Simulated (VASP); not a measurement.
Here is a VASP 6.6.1 calculation.

INCAR

```
PREC = Accurate
ENCUT = 520
EDIFF = 1E-6
ISMEAR = 0
SIGMA = 0.05
LREAL = F
LASPH = T
NELM = 120
ALGO = Normal
ISIF = 2
LWAVE = F
LCHARG = T
GGA = PE
LELF = T
LVHAR = T
NBANDS = 46
NELECT = 64.0
GGA_COMPAT = F
```

KPOINTS

```
regular mesh
0
Gamma
  3 3 3
```

POSCAR

```
HC16
1.0
    0.0000000000      3.5700000000      3.5700000000
    3.5700000000      0.0000000000      3.5700000000
    3.5700000000      3.5700000000      0.0000000000
C H
16 1
Direct
   -0.0083640056     -0.0003634454      0.0095147059
    0.1159990196      0.1283365546      0.1310883754
   -0.0082913165      0.0004414566      0.5043840336
    0.1059054622      0.1252065826      0.6352175070
   -0.0083089636      0.5022016807      0.0102431373
    0.1159892157      0.6265135854      0.1355992997
   -0.0096990196      0.5032844538      0.5091264706
    0.1149330532      0.6278635854      0.6367109244
    0.4916061625      0.0004624650      0.0132165266
    0.6177330532      0.1266322129      0.1327016807
    0.4853358543     -0.0099327731      0.4986310924
    0.6281865546      0.1328859944      0.6472369748
    0.4898308123      0.5022229692      0.0147565826
    0.6185522409      0.6265553221      0.1363500000
    0.4930011204      0.5122389356      0.5106207283
    0.6177421569      0.6264931373      0.6414698880
    0.4023389356      0.2151263305      0.5736201681
```

Potentials or basis: VASP PAW PBE potentials, release 64 (C, H).

Launch:

```console
$ cat potpaw_PBE.64/C/POTCAR potpaw_PBE.64/H/POTCAR > POTCAR
$ mpirun -np 1 vasp_std > vasp.out
```

(1) Predict the largest force.

Answers

(1) 0.029 eV/Å.

Caveat: the k points lie up to 0.51 Å⁻¹ apart; the cell carries a net charge on a neutralising background, which shifts energy and pressure.

Cost: the PBE single point behind this (17 atoms in its input) needed 74 s of wall time on one MPI rank of Intel Xeon 8481C. The host was shared, so the time is rough.
